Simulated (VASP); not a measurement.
# GaN (Cm) in VASP: notebook, part 2 of 2

VASP 6.6.1.

## 3. Single point, PBE (atom 2 (N) moved by (-0.450, +0.450) A along [1 1 0] and z)

INCAR reads:

```
  PREC = Accurate
  ENCUT = 520
  EDIFF = 1E-6
  ISMEAR = 0
  SIGMA = 0.05
  LREAL = False
  LASPH = True
  NELM = 60
  ALGO = Normal
  ISIF = 2
  LWAVE = False
  LCHARG = False
  GGA = PE
  NBANDS = 16
```

KPOINTS reads:

```
regular mesh
0
Gamma
  10 10 10
```

POSCAR reads:

```
GaN
1.0
    0.0000000000      2.2742384928      2.2742384928
    2.2742384928      0.0000000000      2.2742384928
    2.2742384928      2.2742384928      0.0000000000
Ga N
1 1
Direct
    0.0000000000      0.0000000000      0.0000000000
    0.8489342150      0.8489342150      0.5111516764
```

Potentials or basis: VASP PAW PBE potentials, release 64 (Ga_d, N).

The run is started by

```console
> cat potpaw_PBE.64/Ga_d/POTCAR potpaw_PBE.64/N/POTCAR > POTCAR
> mpirun -np 1 vasp_std > vasp.out
```

OUTCAR:

```text
PREC = Accurate
   ENCUT = 520
   EDIFF = 1E-6
   ISMEAR = 0
   LREAL = False
   LASPH = True
   NELM = 60
   ISIF = 2
   GGA = PE

 ion  position               nearest neighbor table
   1  0.000  0.000  0.000-   2 1.35   2 2.17   2 2.30   2 2.30
   2  0.849  0.849  0.511-   1 1.35   1 2.17   1 2.30   1 2.30

  LATTYP: Found a face centered cubic cell.
 ALAT       =     4.5484769856

  Lattice vectors:

 A1 = (   0.0000000000,   2.2742384928,   2.2742384928)
[... 641 lines left out ...]

------------------------ aborting loop because EDIFF is reached ----------------------------------------

  FORCE on cell =-STRESS in cart. coord.  units (eV):
  Direction    XX          YY          ZZ          XY          YZ          ZX
  --------------------------------------------------------------------------------------
  -------------------------------------------------------------------------------------
  Total       16.0199533     16.0199533     10.9730165     16.2782648    -14.2693517    -14.2693536
  in kB     1091.0227672   1091.0227672    747.3062254   1108.6148150   -971.7998163   -971.7999408
  external PRESSURE =     976.4505866 kB  Pullay stress =       0.0000000 kB

 VOLUME and BASIS-vectors are now :
 -----------------------------------------------------------------------------
  energy-cutoff  :      520.00
  volume of cell :       23.53
      direct lattice vectors                 reciprocal lattice vectors
     0.000000000  2.274238493  2.274238493    -0.219853811  0.219853811  0.219853811
     2.274238493  0.000000000  2.274238493     0.219853811 -0.219853811  0.219853811
     2.274238493  2.274238493  0.000000000     0.219853811  0.219853811 -0.219853811

 POSITION                                       TOTAL-FORCE (eV/Angst)
 -----------------------------------------------------------------------------------
      0.00000      0.00000      0.00000       -22.629613    -22.629613     18.965841
      3.09316      3.09316      3.86136        22.629613     22.629613    -18.965841
 -----------------------------------------------------------------------------------
    total drift:                                0.000445      0.000445     -0.000457

  FREE ENERGIE OF THE ION-ELECTRON SYSTEM (eV)
  ---------------------------------------------------
  free  energy   TOTEN  =        -5.3082895450 eV

  energy  without entropy=       -5.3082895450  energy(sigma->0) =       -5.30828955
```

OSZICAR:

```text
N       E                     dE             d eps       ncg     rms          rms(c)
DAV:   1     0.914055938234E+02    0.91406E+02   -0.95046E+03 10088   0.203E+03
DAV:   2    -0.275041939342E+01   -0.94156E+02   -0.87208E+02 10200   0.341E+02
DAV:   3    -0.906060732278E+01   -0.63102E+01   -0.62882E+01 10592   0.750E+01
DAV:   4    -0.914071929438E+01   -0.80112E-01   -0.80104E-01 11160   0.900E+00
DAV:   5    -0.914186595658E+01   -0.11467E-02   -0.11467E-02 11128   0.959E-01    0.111E+01
DAV:   6    -0.534098817779E+01    0.38009E+01   -0.87884E+00 13984   0.681E+01    0.351E+00
DAV:   7    -0.534979673591E+01   -0.88086E-02   -0.89550E-01  9680   0.915E+00    0.233E+00
DAV:   8    -0.531195731431E+01    0.37839E-01   -0.89249E-02 11744   0.282E+00    0.447E-01
DAV:   9    -0.530807946021E+01    0.38779E-02   -0.14858E-02 13936   0.240E+00    0.184E-01
DAV:  10    -0.530830957749E+01   -0.23012E-03   -0.17616E-03 10616   0.664E-01    0.527E-02
DAV:  11    -0.530828837082E+01    0.21207E-04   -0.22755E-04 13104   0.324E-01    0.205E-02
DAV:  12    -0.530828938635E+01   -0.10155E-05   -0.34546E-05 10800   0.848E-02    0.445E-03
DAV:  13    -0.530828954505E+01   -0.15870E-06   -0.32618E-06 10040   0.187E-02
   1 F= -.53082895E+01 E0= -.53082895E+01  d E =-.103358E-16
```

It took 2 min on 1 thread of Intel Xeon 8259CL, shared host; peak memory 0.22 GiB.

Results:

| Quantity | Value |
| --- | --- |
| Free energy | -5.3083 eV |
| Pressure | 97.6 GPa |
| Largest force | 37.201 eV/Å |
| Band gap on the k mesh | 1.36 eV |

Forces in eV/Å, atoms in the order of the input:
```
Ga  -22.630 -22.630  18.966
N    22.630  22.630 -18.966
```

Stress tensor (GPa, compression positive):
```
109.10 110.86 -97.18
110.86 109.10 -97.18
-97.18 -97.18  74.73
```

Caveat: the cell differs from its parent crystal (atom 2 (N) moved by (-0.450, +0.450) A along [1 1 0] and z); atoms lie so close that the PAW spheres overlap strongly, which falsifies energies and pressures; the cell stands under pressure; forces of over 1 eV/Å act on the atoms, so gaps and moduli don't describe the material at rest.

## 4. Single point, PBE (atom 2 (N) moved by (-0.450, -0.225) A along [1 1 0] and z)

INCAR reads:

```
PREC     = Accurate       # precision mode
ENCUT    = 520            # plane-wave cutoff, eV
EDIFF    = 1E-6           # SCF threshold, eV
ISMEAR   = 0              # smearing method
SIGMA    = 0.05           # smearing width, eV
LREAL    = False          # projectors in reciprocal space
LASPH    = True           # aspherical terms in the spheres
NELM     = 60             # most SCF steps
ALGO     = Normal         # electronic algorithm
ISIF     = 2              # what is computed and relaxed
LWAVE    = False          # write WAVECAR
LCHARG   = False          # write CHGCAR
GGA      = PE             # functional
NBANDS   = 16             # bands
```

KPOINTS reads:

```
Automatic mesh
0
Gamma
  10 10 10
```

POSCAR: that of step 3 with these lines changed.

```diff
@@ -9,2 +9,2 @@
     0.0000000000      0.0000000000      0.0000000000
-    0.8489342150      0.8489342150      0.5111516764
+    0.7005328925      0.7005328925      0.6595529989
```

The run is started by

```console
> cat potpaw_PBE.64/Ga_d/POTCAR potpaw_PBE.64/N/POTCAR > POTCAR
> mpirun -np 1 vasp_std > vasp.out
```

Run time: 1.7 min. Hardware: 1 thread of Intel Xeon 8259CL, shared host; peak memory 0.22 GiB.

Results (log left out):

```
Free energy            : -11.5008 eV
Pressure               : 9.0 GPa
Largest force          : 2.251 eV/Å
Band gap on the k mesh : 1.23 eV (least direct gap 1.24 eV)
```

Forces on the atoms (eV/Å):
```
Ga  -1.501 -1.501  0.749
N    1.501  1.501 -0.749
```

Stress tensor (GPa, compression positive):
```
 6.35  3.74 -5.69
 3.74  6.35 -5.69
-5.69 -5.69 14.22
```

Levels at points of the mesh, in eV from the valence-band top:
```csv
k point,band 6,band 7,band 8,band 9,band 10,band 11,band 12,band 13
"(0.00, 0.00, 0.00)",-13.63,-1.05,-0.57,-0.01,1.23,10.06,10.68,10.84
"(0.50, 0.00, 0.00)",-12.20,-7.48,-2.28,-0.25,4.21,7.42,9.48,12.38
"(0.00, 0.00, 0.50)",-12.24,-7.81,-2.15,-0.28,4.37,7.44,9.63,12.34
"(0.50, 0.50, 0.50)",-12.34,-5.98,-1.55,-1.03,3.57,7.73,8.83,9.62
"(0.50, 0.50, 0.00)",-11.92,-6.64,-3.26,-1.90,2.43,5.52,10.75,13.52
"(0.00, 0.50, 0.50)",-11.81,-6.45,-3.37,-2.05,2.53,5.67,10.67,13.84
```

Caveat: the cell differs from its parent crystal (atom 2 (N) moved by (-0.450, -0.225) A along [1 1 0] and z); the cell stands under pressure; forces of over 1 eV/Å act on the atoms, so gaps and moduli don't describe the material at rest.

## 5. Single point, PBE (atom 2 (N) moved by (-0.450, +0.225) A along [1 1 0] and z)

INCAR reads:

```
PREC = Accurate
ENCUT = 520
EDIFF = 1E-6
ISMEAR = 0
SIGMA = 0.05
LREAL = F
LASPH = T
NELM = 80
ALGO = Normal
ISIF = 2
LWAVE = F
LCHARG = T
GGA = PE
LELF = T
LVHAR = T
NBANDS = 16
```

KPOINTS is that of step 4.

POSCAR: that of step 4 with these lines changed.

```diff
@@ -9,2 +9,2 @@
     0.0000000000      0.0000000000      0.0000000000
-    0.7005328925      0.7005328925      0.6595529989
+    0.7994671075      0.7994671075      0.5606187839
```

The run is started by

```console
> cat potpaw_PBE.64/Ga_d/POTCAR potpaw_PBE.64/N/POTCAR > POTCAR
> mpirun -np 1 vasp_std > vasp.out
```

It took 95 s on 1 thread of Intel Xeon 8259CL, shared host; peak memory 0.22 GiB.

It converged, with:

| Item | Value |
| --- | --- |
| Free energy | -8.8422 eV |
| Pressure | 49.5 GPa |
| Largest force | 19.928 eV/Å |
| Band gap on the k mesh | 1.26 eV |

Forces in eV/Å, atoms in the order of the input:
```
Ga  -11.128 -11.128  12.225
N    11.128  11.128 -12.225
```

Stress tensor (GPa, compression positive):
```
 45.01  53.30 -56.85
 53.30  45.01 -56.85
-56.85 -56.85  58.53
```

Levels at points of the mesh, in eV from the valence-band top:
| k point | band 6 | band 7 | band 8 | band 9 | band 10 | band 11 | band 12 | band 13 |
| --- | --- | --- | --- | --- | --- | --- | --- | --- |
| (0.00, 0.00, 0.00) | -13.77 | -1.48 | -0.05 | 0.00 | 1.26 | 9.60 | 9.89 | 12.17 |
| (0.50, 0.00, 0.00) | -12.10 | -6.76 | -1.90 | -0.25 | 3.46 | 7.75 | 8.06 | 12.41 |
| (0.00, 0.00, 0.50) | -12.09 | -8.20 | -1.59 | -1.26 | 5.09 | 8.08 | 10.38 | 11.12 |
| (0.50, 0.50, 0.50) | -12.06 | -6.50 | -1.99 | -0.28 | 3.41 | 7.87 | 7.89 | 12.12 |
| (0.50, 0.50, 0.00) | -11.76 | -6.39 | -2.90 | -2.20 | 2.33 | 5.71 | 10.48 | 12.81 |
| (0.00, 0.50, 0.50) | -11.66 | -6.24 | -2.76 | -2.58 | 2.38 | 5.92 | 10.43 | 12.76 |

Caveat: the cell differs from its parent crystal (atom 2 (N) moved by (-0.450, +0.225) A along [1 1 0] and z); the cell stands under pressure; forces of over 1 eV/Å act on the atoms, so gaps and moduli don't describe the material at rest.

## 6. Summary

| cell | gap on the mesh (eV) | pressure (GPa) | largest force (eV/Å) |
| --- | --- | --- | --- |
| as given, atomic positions A | 1.17 | 10.7 | 2.09 |
| as given, atomic positions B | 1.36 | 97.6 | 37.20 |
| as given, atomic positions C | 1.23 | 9.0 | 2.25 |
| as given, atomic positions D | 1.26 | 49.5 | 19.93 |

Alike in all rows: task single point; level PBE; potentials or basis VASP PAW PBE potentials, release 64 (Ga_d, N); no spin polarisation; k mesh 10 × 10 × 10; cutoff (eV) 520; smearing gaussian 0.05 eV.

Caveats: the cell stands under pressure; forces of over 1 eV/Å act on the atoms, so gaps and moduli don't describe the material at rest; atoms lie so close that the PAW spheres overlap strongly, which falsifies energies and pressures (at least some runs).

Absolute energies hang on the potentials; compare differences alone.
